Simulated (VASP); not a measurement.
# BaZrO3 (Pm-3m) in VASP: single point with PBE

Aim: the single point of BaZrO3 with PBE.

Everything below comes from runs of VASP 6.6.1. Logs are shortened: lines on timing, memory, paths and dates and some standing lists are left out, and cuts for length are marked.

## 1. The cell of the first run

The structure is cubic, space group Pm-3m (No. 221). Conventional cell: a = 4.182 Å, b = 4.182 Å, c = 4.182 Å, α = 90.00°, β = 90.00°, γ = 90.00°. Ba (site symmetry m-3m) has 12 O at 2.96 Å and 8 Zr at 3.62 Å within 3.9 Å. Within 2.8 Å of Zr (site symmetry m-3m) lie 6 O at 2.09 Å. Within 2.8 Å of O (site symmetry 4/mmm) lie 2 Zr at 2.09 Å.

## 2. Single point, PBE

File INCAR:

```
ALGO = Normal
EDIFF = 1E-6
ENCUT = 1340
GGA = PE
GGA_COMPAT = False
ISIF = 2
ISMEAR = 0
LASPH = True
LCHARG = False
LREAL = False
LWAVE = False
NBANDS = 28
NELM = 120
PREC = Accurate
SIGMA = 0.05
```

File KPOINTS:

```
k-points
0
Gamma
  8 8 8
```

File POSCAR:

```
BaZrO3
1.0
    4.1815040793      0.0000000000      0.0000000000
    0.0000000000      4.1815040793      0.0000000000
    0.0000000000      0.0000000000      4.1815040793
Ba Zr O
1 1 3
Direct
    0.0000000000      0.0000000000      0.0000000000
    0.5000000000      0.5000000000      0.5000000000
    0.0000000000      0.5000000000      0.5000000000
    0.5000000000      0.5000000000      0.0000000000
    0.5000000000      0.0000000000      0.5000000000
```

Potentials or basis: VASP PAW PBE potentials, release 64 (Ba_sv, Zr_sv, O_h).

Run with:

```sh
$ cat potpaw_PBE.64/Ba_sv/POTCAR potpaw_PBE.64/Zr_sv/POTCAR potpaw_PBE.64/O_h/POTCAR > POTCAR
$ mpirun -np 1 vasp_std > vasp.out
```

OUTCAR:

```text
EDIFF = 1E-6
   ENCUT = 1340
   GGA = PE
   ISIF = 2
   ISMEAR = 0
   LASPH = True
   LREAL = False
   NELM = 120
   PREC = Accurate

 ion  position               nearest neighbor table
   1  0.000  0.000  0.000-   3 2.96   4 2.96   5 2.96   3 2.96   5 2.96   3 2.96   4 2.96   3 2.96
                             4 2.96   5 2.96   5 2.96   4 2.96   2 3.62   2 3.62   2 3.62   2 3.62
   2  0.500  0.500  0.500-   3 2.09   4 2.09   5 2.09   4 2.09   5 2.09   3 2.09   1 3.62   1 3.62
                             1 3.62   1 3.62   1 3.62   1 3.62   1 3.62   1 3.62
   3  0.000  0.500  0.500-   2 2.09   2 2.09   1 2.96   1 2.96   1 2.96   1 2.96
   4  0.500  0.500  0.000-   2 2.09   2 2.09   1 2.96   1 2.96   1 2.96   1 2.96
   5  0.500  0.000  0.500-   2 2.09   2 2.09   1 2.96   1 2.96   1 2.96   1 2.96

  LATTYP: Found a simple cubic cell.
 ALAT       =     4.1815040793

  Lattice vectors:

 A1 = (   4.1815040793,   0.0000000000,   0.0000000000)
 A2 = (   0.0000000000,   4.1815040793,   0.0000000000)
 A3 = (   0.0000000000,   0.0000000000,   4.1815040793)

Analysis of symmetry for initial positions (statically):
=====================================================================
 Subroutine PRICEL returns:
 Original cell was already a primitive cell.

 Routine SETGRP: Setting up the symmetry group for a
 simple cubic supercell.

 Subroutine GETGRP returns: Found 48 space group operations
 (whereof 48 operations were pure point group operations)
 out of a pool of 48 trial point group operations.

The static configuration has the point symmetry O_h .

Analysis of symmetry for dynamics (positions and initial velocities):
=====================================================================
 Subroutine PRICEL returns:
 Original cell was already a primitive cell.

 Routine SETGRP: Setting up the symmetry group for a
 simple cubic supercell.

 Subroutine GETGRP returns: Found 48 space group operations
 (whereof 48 operations were pure point group operations)
 out of a pool of 48 trial point group operations.

The dynamic configuration has the point symmetry O_h .

 Subroutine INISYM returns: Found 48 space group operations
 (whereof 48 operations are pure point group operations),
 and found     1 'primitive' translations

----------------------------------------------------------------------------------------

                                     Primitive cell

  volume of cell :      73.1135

  direct lattice vectors                    reciprocal lattice vectors
     4.181504079  0.000000000  0.000000000     0.239148398  0.000000000  0.000000000
     0.000000000  4.181504079  0.000000000     0.000000000  0.239148398  0.000000000
     0.000000000  0.000000000  4.181504079     0.000000000  0.000000000  0.239148398

  length of vectors
     4.181504079  4.181504079  4.181504079     0.239148398  0.239148398  0.239148398

  position of ions in fractional coordinates (direct lattice)
     0.000000000  0.000000000  0.000000000
     0.500000000  0.500000000  0.500000000
     0.000000000  0.500000000  0.500000000
     0.500000000  0.500000000  0.000000000
     0.500000000  0.000000000  0.500000000

  ion indices of the primitive-cell ions
   primitive index   ion index
                 1           1
                 2           2
                 3           3
                 4           4
                 5           5

----------------------------------------------------------------------------------------

 KPOINTS: k-points

Automatic generation of k-mesh.
 Grid dimensions read from file:
 generate k-points for:    8    8    8

 Generating k-lattice:

  Cartesian coordinates                     Fractional coordinates (reciprocal lattice)
     0.029893550  0.000000000  0.000000000     0.125000000  0.000000000  0.000000000
     0.000000000  0.029893550  0.000000000     0.000000000  0.125000000  0.000000000
     0.000000000  0.000000000  0.029893550     0.000000000  0.000000000  0.125000000

  Length of vectors
     0.029893550  0.029893550  0.029893550

  Shift w.r.t. Gamma in fractional coordinates (k-lattice)
     0.000000000  0.000000000  0.000000000

 Subroutine IBZKPT returns following result:
 ===========================================

 Found     35 irreducible k-points:

 Following reciprocal coordinates:
            Coordinates               Weight
  0.000000  0.000000  0.000000      1.000000
  0.125000  0.000000  0.000000      6.000000
  0.250000  0.000000  0.000000      6.000000
  0.375000  0.000000  0.000000      6.000000
  0.500000  0.000000  0.000000      3.000000
  0.125000  0.125000  0.000000     12.000000
[... 16 lines left out ...]
  0.375000  0.375000  0.125000     24.000000
  0.500000  0.375000  0.125000     24.000000
 [... further k-points ...]
   k-points           NKPTS =     35   k-points in BZ     NKDIM =     35   number of bands    NBANDS=     28
   number of dos      NEDOS =    301   number of ions     NIONS =      5
   total plane-waves  NPLWV = 125000
   dimension x,y,z NGX =    50 NGY =   50 NGZ =   50
   dimension x,y,z NGXF=   100 NGYF=  100 NGZF=  100
   ions per type =               1   1   3
   NGX,Y,Z   is equivalent  to a cutoff of  19.88, 19.88, 19.88 a.u.
   NGXF,Y,Z  is equivalent  to a cutoff of  39.76, 39.76, 39.76 a.u.
 SYSTEM =  unknown system
   PREC   = accura    normal or accurate (medium, high low for compatibility)
   ISTART =      0    job   : 0-new  1-cont  2-samecut
   ICHARG =      2    charge: 1-file 2-atom 10-const
   ISPIN  =      1    spin polarized calculation?
   LNONCOLLINEAR =      F non collinear calculations
   LSORBIT =      F    spin-orbit coupling
   LASPH  =      T    aspherical Exc in radial PAW
   ENCUT  = 1340.0 eV  98.49 Ry    9.92 a.u.  12.48 12.48 12.48*2*pi/ulx,y,z
   NELM   =    120;   NELMIN=  2; NELMDL= -5     # of ELM steps
   EDIFF  = 0.1E-05   stopping-criterion for ELM
   LREAL  =      F    real-space projection
[... 7 lines left out ...]
   TEBEG  =    0.0;   TEEND  =   0.0 temperature during run
   PSTRESS=    0.0 pullay stress
   NELECT =      40.0000    total number of electrons
   NUPDOWN=      -1.0000    fix difference up-down
   EMIN   =  10.00;   EMAX   =-10.00  energy-range for DOS
   EFERMI =   0.00;   METHOD = LEGACY
   ISMEAR =     0;   SIGMA  =   0.05  broadening in eV -4-tet -1-fermi 0-gaus
   EFERMI_NEDOS =   21; number of points for ismear=-14 and -15
   IALGO  =     38    algorithm
   IMIX   =      4    mixing-type and parameters
     AMIX     =   0.40;   BMIX     =  1.00
     AMIX_MAG =   1.60;   BMIX_MAG =  1.00
  volume/ion in A,a.u.               =      14.62        98.68
  Fermi-wavevector in a.u.,A,eV,Ry     =   1.338944  2.530237 24.392118  1.792770
  Thomas-Fermi vector in A             =   2.467374
   LORBIT       =      0    0 simple, 1 ext, 2 COOP (PROOUT), +10 PAW based schemes
   GGA     = PE    functional components
   LHFCALC =     F    Hartree Fock is set to
   AEXX    =    0.0000 exact exchange contribution
   IVDW    =     0    specifies the selected vdW correction
   LEPSILON=     F    determine dielectric tensor
   LRPA    =     F    only Hartree local field effects (RPA)
 non-spin polarized calculation
 Gauss-broadening in eV      SIGMA  =   0.05
  energy-cutoff  :     1340.00
  volume of cell :       73.11
 maximum number of plane-waves:      8217
 NGX is ok and might be reduce to    50
   NGX = 25   NGY = 25   NGZ = 25

 number of electron      40.0000000 magnetization

 Free energy of the ion-electron system (eV)
  ---------------------------------------------------
  ext. energy  EPLUGINS =         0.00000000
  ---------------------------------------------------
  free energy    TOTEN  =       -41.69309765 eV

  energy without entropy =      -41.69309765  energy(sigma->0) =      -41.69309765

 E-fermi :   4.4444     XC(G=0): -10.8100

 val. band max:        4.1509215947   @ k =   0.5000   0.5000   0.5000
 cond. band min:       7.3612846626   @ k =   0.0000   0.0000   0.0000
 fundamental gap:      3.2103630680
 Fermi energy:         4.4443870594

 k-point     1 :       0.0000    0.0000    0.0000
  band No.  band energies     occupation
      1     -42.8198      2.00000
      2     -21.1384      2.00000
      3     -20.9910      2.00000
      4     -20.9910      2.00000
      5     -20.9910      2.00000
      6     -12.2278      2.00000
[... 20 lines left out ...]
     27      11.6787      0.00000
     28      11.6787      0.00000

 k-point     2 :       0.1250    0.0000    0.0000
  band No.  band energies     occupation
      1     -42.8193      2.00000
      2     -21.1855      2.00000
      3     -20.9899      2.00000
      4     -20.9899      2.00000
      5     -20.9736      2.00000
      6     -12.2236      2.00000
[... 20 lines left out ...]
     27      11.6796      0.00000
     28      12.1825      0.00000

 k-point     3 :       0.2500    0.0000    0.0000
  band No.  band energies     occupation
      1     -42.8181      2.00000
      2     -21.2844      2.00000
      3     -20.9874      2.00000
      4     -20.9874      2.00000
      5     -20.9436      2.00000
      6     -12.2875      2.00000
[... 20 lines left out ...]
     27      11.6795      0.00000
     28      12.0845      0.00000

 k-point     4 :       0.3750    0.0000    0.0000
  band No.  band energies     occupation
      1     -42.8168      2.00000
      2     -21.3745      2.00000
      3     -20.9848      2.00000
      4     -20.9848      2.00000
      5     -20.9189      2.00000
      6     -12.3722      2.00000
[... 578 lines left out ...]
     27      12.4382      0.00000
     28      12.6798      0.00000

 k-point    23 :       0.3750    0.3750    0.1250
  band No.  band energies     occupation
      1     -42.8134      2.00000
      2     -21.2621      2.00000
      3     -21.2059      2.00000
      4     -21.0228      2.00000
      5     -20.9856      2.00000
      6     -11.9723      2.00000
[... 20 lines left out ...]
     27      12.3576      0.00000
     28      13.1078      0.00000

 k-point    24 :       0.5000    0.3750    0.1250
  band No.  band energies     occupation
      1     -42.8129      2.00000
      2     -21.2720      2.00000
      3     -21.2051      2.00000
      4     -21.0175      2.00000
      5     -21.0106      2.00000
      6     -11.9553      2.00000
[... 20 lines left out ...]
     27      12.6480      0.00000
     28      13.3067      0.00000

 [... further k-points ...]
[... 5 lines left out ...]
  --------------------------------------------------------------------------------------
  -------------------------------------------------------------------------------------
  Total        2.8215292      2.8215292      2.8215292      0.0000000     -0.0000000     -0.0000000
  in kB       61.8297605     61.8297605     61.8297605      0.0000000     -0.0000000     -0.0000000
  external PRESSURE =      61.8297605 kB  Pullay stress =       0.0000000 kB

 VOLUME and BASIS-vectors are now :
 -----------------------------------------------------------------------------
  energy-cutoff  :     1340.00
  volume of cell :       73.11
      direct lattice vectors                 reciprocal lattice vectors
     4.181504079  0.000000000  0.000000000     0.239148398  0.000000000  0.000000000
     0.000000000  4.181504079  0.000000000     0.000000000  0.239148398  0.000000000
     0.000000000  0.000000000  4.181504079     0.000000000  0.000000000  0.239148398

 POSITION                                       TOTAL-FORCE (eV/Angst)
 -----------------------------------------------------------------------------------
      0.00000      0.00000      0.00000         0.000000      0.000000      0.000000
      2.09075      2.09075      2.09075         0.000000      0.000000      0.000000
      0.00000      2.09075      2.09075         0.000000      0.000000      0.000000
      2.09075      2.09075      0.00000         0.000000      0.000000      0.000000
      2.09075      0.00000      2.09075         0.000000      0.000000      0.000000
 -----------------------------------------------------------------------------------
    total drift:                                0.000000     -0.000000      0.000000

  FREE ENERGIE OF THE ION-ELECTRON SYSTEM (eV)
  ---------------------------------------------------
  free  energy   TOTEN  =       -41.6930976504 eV

  energy  without entropy=      -41.6930976504  energy(sigma->0) =      -41.69309765
```

Run time: 2.7 min. Hardware: 1 thread of Intel Xeon 6975P-C (Granite Rapids), shared host; peak memory 0.56 GiB.

What came out:

| Quantity | Value |
| --- | --- |
| Free energy | -41.6931 eV |
| Pressure | 6.2 GPa |
| Band gap on the k mesh | 3.21 eV (least direct gap 3.42 eV) |

Caveat: the cell stands under pressure; spin-orbit coupling is left out, which moves the levels of the heavy elements.
